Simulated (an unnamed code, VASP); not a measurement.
## One calculation of MgSn2O3, two programs

Contents of INCAR:

```
SYSTEM = MgSn2O3
ALGO = Normal
EDIFF = 1E-6
EDIFFG = -0.04
ENCUT = 600
GGA = PE
IBRION = 2
ISIF = 3
ISMEAR = 0
LASPH = .TRUE.
LCHARG = .FALSE.
LREAL = .FALSE.
LWAVE = .FALSE.
NELM = 100
NSW = 90
PREC = Accurate
SIGMA = 0.1
```

Contents of KPOINTS:

```
k-points
0
G
  4 4 4
  0 0 0
```

File POSCAR:

```
MgSn2O3
1.0
    4.3126122200      0.0000000000      0.0000000000
    0.0000000000      4.3126122200      0.0000000000
    0.0000000000      0.0000000000      6.1414808200
Mg Sn O
1 2 3
Direct
    0.0000000000      0.0000000000      0.5000000000
    0.0000000000      0.5000000000      0.2679100000
    0.5000000000      0.0000000000      0.7320900000
    0.5000000000      0.5000000000      0.0000000000
    0.0000000000      0.0000000000      0.0000000000
    0.5000000000      0.5000000000      0.5000000000
```

Input for the unnamed code:

```yaml
crystal:
  lattice:
    - [4.31261222, 0.0, 0.0]
    - [0.0, 4.31261222, 0.0]
    - [0.0, 0.0, 6.14148082]
  atoms:
    - { symbol: Mg, position: [0.0, 0.0, 0.5] }
    - { symbol: Sn, position: [0.0, 0.5, 0.26791] }
    - { symbol: Sn, position: [0.5, 0.0, 0.73209] }
    - { symbol: O, position: [0.5, 0.5, 0.0] }
    - { symbol: O, position: [0.0, 0.0, 0.0] }
    - { symbol: O, position: [0.5, 0.5, 0.5] }
basis:
  ecutwfc: 420
kpoints:
  mp_grid: { grid: [4, 4, 4] }
hamiltonian:
  xc: pbe
scf:
  occupations: { method: gaussian, width: 0.1 }
  lower_state_search: "off"
output:
  forces: true
  stress: true
  eigenvalues: true
relax:
  adjacent_minimum: "off"
  f_tol: 0.04
  max_steps: 70
  cell: { stress_tol: 0.4 }
```

Change from the starting cell: species swapped into the Li3MnAs2 type (P-4m2, No. 115).

Alike in both runs: task relaxation of cell and atoms; functional PBE; k mesh 4 × 4 × 4; occupations gaussian, width 0.1 eV; no spin polarisation.

|  | VASP | unnamed code |
| --- | --- | --- |
| version | VASP 6.6.1 | unnamed code |
| potentials or method | VASP PAW PBE potentials, release 64 (Mg, Sn_d, O) | scalar-relativistic, plane waves, PAW |
| plane-wave cutoff (eV) | 600 | 420 |
| valence electrons in the cell | 48 | 56 |

|  | VASP | unnamed code | unnamed code less VASP |
| --- | --- | --- | --- |
| relaxed volume (Å³/atom) | 17.02 | 18.59 | +1.568 |
| relaxed length of the cell vector where the two differ most in proportion (Å) | 8.101 | 9.023 | +0.9228 |

VASP's potentials hold 48 valence electrons a cell and the unnamed code's 56, so a difference there can come from the potentials and not from the codes.

The k mesh is coarse, so the values compare programs but aren't converged.

How long it took:

|  | unnamed code | VASP |
| --- | --- | --- |
| wall time | 156 s | not given |
| run on | 1 thread | 1 core |
| processor | Arm Neoverse V1 | AMD EPYC 9R45 (Zen 5) |
| launch command | `dft run input.yaml --threads 1 --pin off --max-ram 2560MiB --backend cpu --events-out ev --progress --plain --runs-dir out` | `mpirun -np 1 vasp_std > vasp.out` |

Each time is that of a single run on a shared host, so it is rough. The unnamed code's time covers its whole relaxation, of 21 steps. The unnamed code was a development build. These times show the scale of the cost.
